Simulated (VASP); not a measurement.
Wanted: the native input for a VASP 6.6.1 run.

```yaml
Task: electric field gradients
Functional: PBE
Potentials_or_basis: VASP PAW PBE potentials, release 64 (Eu)
Cutoff: 520 eV
k_mesh: 14 × 14 × 14
Occupations: fermi-dirac, width 0.05 eV
Spin: collinear spin, ferromagnetic start
Starting_moments: "[7.0] μB"
Dipole_correction: no
Further_INCAR_settings: ALGO = Normal; EDIFF = 1e-08; NBANDS = 18
```

The structure of Eu lies in POSCAR:

```
Eu
1.0
   -2.1624327475      2.1624327475      2.1624327475
    2.1624327475     -2.1624327475      2.1624327475
    2.1624327475      2.1624327475     -2.1624327475
Eu
1
Direct
    0.0000000000      0.0000000000      0.0000000000
```

This cell differs from its parent crystal: volume scaled by 0.96.

These files were run (other wordings do the same):

INCAR

```
SYSTEM = Eu
ALGO = Normal ; EDIFF = 1E-8
ENCUT = 520 ; GGA = PE
ISIF = 2 ; ISMEAR = -1
ISPIN = 2 ; LASPH = .TRUE.
LCHARG = .FALSE. ; LEFG = .TRUE.
LMAXMIX = 6 ; LORBIT = 11
LREAL = .FALSE. ; LWAVE = .FALSE.
MAGMOM = 7 ; NBANDS = 18
NELM = 150 ; PREC = Accurate
SIGMA = 0.05
```

KPOINTS

```
k-points
0
G
  14 14 14
  0 0 0
```

Potentials or basis: VASP PAW PBE potentials, release 64 (Eu).

The run is started by

```console
$ cat potpaw_PBE.64/Eu/POTCAR > POTCAR
$ mpirun -np 1 vasp_std > vasp.out
```

It gave:

```json
{
 "Pressure": "0.3 GPa",
 "Net moment": "7.24 μB per cell",
 "Site moments": "Eu +6.66 μB",
 "Valence electrons inside the program's atomic spheres": "Eu 14.74"
}
```

Caveat: without QUAD_EFG the Cq values of the log hold for a quadrupole moment of 1 mb, not for the nuclei.

Wall time 4.2 min on 1 thread of Oxide Virtual Turin-like Processor, with other jobs on the host, peak memory 0.24 GiB.
